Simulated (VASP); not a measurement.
# Mo6CO in VASP: further runs, part 2 of 2

VASP 6.6.1. The steps go on from the part before.

## (4) Single point, PBE

The input, INCAR:

```
  ALGO = Normal
  DIPOL = 0.5 0.5 0.334
  EDIFF = 1E-6
  ENCUT = 520
  GGA = PE
  IDIPOL = 3
  ISIF = 2
  ISMEAR = 0
  LASPH = T
  LCHARG = F
  LDIPOL = T
  LREAL = F
  LWAVE = F
  NBANDS = 57
  NELM = 60
  PREC = Accurate
  SIGMA = 0.1
```

The input, KPOINTS:

```
k-points
0
Gamma
  6 6 1
```

The input, POSCAR:

```
Mo6CO
1.0
    4.4695355114      0.0000000000      0.0000000000
   -2.2347677557      3.8707312960      0.0000000000
    0.0000000000      0.0000000000     22.2594351375
Mo C O
6 1 1
Direct
    0.6666666667      0.3333333333      0.1796990793
    0.3333333333      0.6666666667      0.2206857490
    0.0000000000      0.0000000000      0.2616724188
    0.6666666667      0.3333333333      0.2990140341
    0.3333333333      0.6666666667      0.3355214634
    0.0000000000      0.0000000000      0.3710532224
    0.1666666667      0.3333333333      0.4910023579
    0.2964340661      0.5928681322      0.5170587244
```

Potentials or basis: VASP PAW PBE potentials, release 64 (Mo_sv, C, O).

Command:

```bash
$ cat potpaw_PBE.64/Mo_sv/POTCAR potpaw_PBE.64/C/POTCAR potpaw_PBE.64/O/POTCAR > POTCAR
$ mpirun -np 1 vasp_std > vasp.out
```

OUTCAR:

```text
EDIFF = 1E-6
   ENCUT = 520
   GGA = PE
   ISIF = 2
   ISMEAR = 0
   LASPH = T
   LREAL = F
   NELM = 60
   PREC = Accurate

 ion  position               nearest neighbor table
   1  0.667  0.333  0.180-   4 2.66   2 2.74   2 2.74   2 2.74   3 3.16   3 3.16   3 3.16
   2  0.333  0.667  0.221-   5 2.56   1 2.74   1 2.74   1 2.74   3 2.74   3 2.74   3 2.74   4 3.11
                             4 3.11   4 3.11
   3  0.000  0.000  0.262-   6 2.43   4 2.71   4 2.71   4 2.71   2 2.74   2 2.74   2 2.74   5 3.06
                             5 3.06   5 3.06   1 3.16   1 3.16   1 3.16
   4  0.667  0.333  0.299-   1 2.66   5 2.71   5 2.71   5 2.71   3 2.71   3 2.71   3 2.71   6 3.04
                             6 3.04   6 3.04   2 3.11   2 3.11   2 3.11
   5  0.333  0.667  0.336-   2 2.56   6 2.70   6 2.70   6 2.70   4 2.71   4 2.71   4 2.71   3 3.06
                             3 3.06   3 3.06
   6  0.000  0.000  0.371-   3 2.43   5 2.70   5 2.70   5 2.70   4 3.04   4 3.04   4 3.04
   7  0.167  0.333  0.491-   8 1.16
   8  0.296  0.593  0.517-   7 1.16

  LATTYP: Found a hexagonal cell.
 ALAT       =     4.4695355114
 C/A-ratio  =     4.9802569150

  Lattice vectors:

 A1 = (   4.4695355114,   0.0000000000,   0.0000000000)
 A2 = (  -2.2347677557,   3.8707312960,   0.0000000000)
 A3 = (   0.0000000000,   0.0000000000,  22.2594351375)

Analysis of symmetry for initial positions (statically):
=====================================================================
 Subroutine PRICEL returns:
 Original cell was already a primitive cell.

 Routine SETGRP: Setting up the symmetry group for a
 hexagonal supercell.

 Subroutine GETGRP returns: Found  2 space group operations
 (whereof  2 operations were pure point group operations)
 out of a pool of 24 trial point group operations.

The static configuration has the point symmetry C_1h.

Analysis of symmetry for dynamics (positions and initial velocities):
=====================================================================
 Subroutine PRICEL returns:
 Original cell was already a primitive cell.

 Routine SETGRP: Setting up the symmetry group for a
[... 141 lines left out ...]
 maximum number of plane-waves:     10413
 NGX is ok and might be reduce to    36

 dipolmoment           0.000000      0.000000     -0.004618 electrons x Angstroem

 number of electron      94.0000008 magnetization

 dipolmoment           0.000000      0.000000      0.048900 electrons x Angstroem

 Free energy of the ion-electron system (eV)
  ---------------------------------------------------
  ext. energy  EPLUGINS =         0.00000000
  ---------------------------------------------------
  free energy    TOTEN  =       -73.78089958 eV

  energy without entropy =      -73.73049123  energy(sigma->0) =      -73.75569540

 E-fermi :   0.6433     XC(G=0):  -4.9475

 val. band max:        0.6341701918   @ k =  -0.3333   0.1667   0.0000
 cond. band min:       0.6439937951   @ k =   0.3333   0.0000   0.0000
 fundamental gap:      0.0098236034
 Fermi energy:         0.6433411386

 k-point     1 :       0.0000    0.0000    0.0000
  band No.  band energies     occupation
      1     -60.5058      2.00000
      2     -60.2761      2.00000
      3     -60.2196      2.00000
      4     -60.2101      2.00000
      5     -60.0606      2.00000
      6     -60.0015      2.00000
[... 769 lines left out ...]
     56       2.2618      0.00000
     57       2.2928      0.00000

------------------------ aborting loop because EDIFF is reached ----------------------------------------

 vacuum level on the upper side and lower side of the slab       (xc-potential included)         0.067        -0.430

  FORCE on cell =-STRESS in cart. coord.  units (eV):
  Direction    XX          YY          ZZ          XY          YZ          ZX
  --------------------------------------------------------------------------------------
  -------------------------------------------------------------------------------------
  Total       -5.3086694     -6.7052783     -2.7132003      0.0000000     -1.1592337      0.0000000
  in kB      -22.0864901    -27.8970215    -11.2881527      0.0000000     -4.8229420      0.0000000
  external PRESSURE =     -20.4238881 kB  Pullay stress =       0.0000000 kB

 VOLUME and BASIS-vectors are now :
 -----------------------------------------------------------------------------
  energy-cutoff  :      520.00
  volume of cell :      385.10
      direct lattice vectors                 reciprocal lattice vectors
     4.469535511  0.000000000  0.000000000     0.223736896  0.129174557  0.000000000
    -2.234767756  3.870731296  0.000000000     0.000000000  0.258349114  0.000000000
     0.000000000  0.000000000 22.259435137     0.000000000  0.000000000  0.044924770

 POSITION                                       TOTAL-FORCE (eV/Angst)
 -----------------------------------------------------------------------------------
      2.23477      1.29024      4.00000        -0.000000     -0.013123      1.414588
     -0.00000      2.58049      4.91234        -0.000000      0.007607     -0.136244
      0.00000      0.00000      5.82468        -0.000000      0.001092     -1.637804
      2.23477      1.29024      6.65588        -0.000000      0.029806     -0.256298
     -0.00000      2.58049      7.46852        -0.000000      0.008519      0.134101
      0.00000      0.00000      8.25944        -0.000000      0.148524      0.916480
      0.00000      1.29024     10.92944         0.000000      0.923076     -0.077855
     -0.00000      2.29483     11.50944        -0.000000     -1.105500     -0.356968
 -----------------------------------------------------------------------------------
    total drift:                                0.000001     -0.000053     -0.000646

  FREE ENERGIE OF THE ION-ELECTRON SYSTEM (eV)
  ---------------------------------------------------
  free  energy   TOTEN  =       -73.7808995755 eV

  energy  without entropy=      -73.7304912260  energy(sigma->0) =      -73.75569540

 vacuum level on the upper side and lower side of the slab         4.525         4.012
```

Run time: 7.3 min. Hardware: 1 thread of AMD EPYC 9R45 (Zen 5), shared host; peak memory 0.6 GiB.

Results:

* Free energy: -73.7809 eV
* Largest force: 1.638 eV/Å
* Band gap on the k mesh: zero (bands 47 and 48 overlap by 0.03 eV)

Forces on the atoms (eV/Å):
```
Mo   0.000 -0.013  1.415
Mo   0.000  0.008 -0.136
Mo   0.000  0.001 -1.638
Mo   0.000  0.030 -0.256
Mo   0.000  0.009  0.134
Mo   0.000  0.149  0.916
C    0.000  0.923 -0.078
O    0.000 -1.105 -0.357
```

Levels at points of the mesh, in eV from the Fermi level:
```tsv
k point	band 43	band 44	band 45	band 46	band 47	band 48	band 49	band 50	band 51	band 52
(0.00, 0.00, 0.00)	-1.25	-1.24	-1.22	-1.22	-0.87	0.05	0.89	1.05	1.18	1.20
(0.50, 0.00, 0.00)	-1.44	-1.26	-0.68	-0.34	0.02	0.05	0.17	0.64	1.18	1.25
(0.00, 0.50, 0.00)	-1.44	-1.22	-0.62	-0.42	0.03	0.05	0.20	0.66	1.23	1.42
```

## (5) Summary

| cell | gap on the mesh (eV) | largest force (eV/Å) |
| --- | --- | --- |
| as given, atomic positions A | none | 1.65 |
| as given, atomic positions B | 0.02 | 2.17 |
| as given, atomic positions C | none | 1.64 |

Alike in all rows: task single point; level PBE; potentials or basis VASP PAW PBE potentials, release 64 (Mo_sv, C, O); no spin polarisation; k mesh 6 × 6 × 1; cutoff (eV) 520; smearing gaussian 0.1 eV.

Absolute energies hang on the potentials; compare differences alone.

The gap in the log of VASP goes by the Fermi energy; the results here count the filled bands.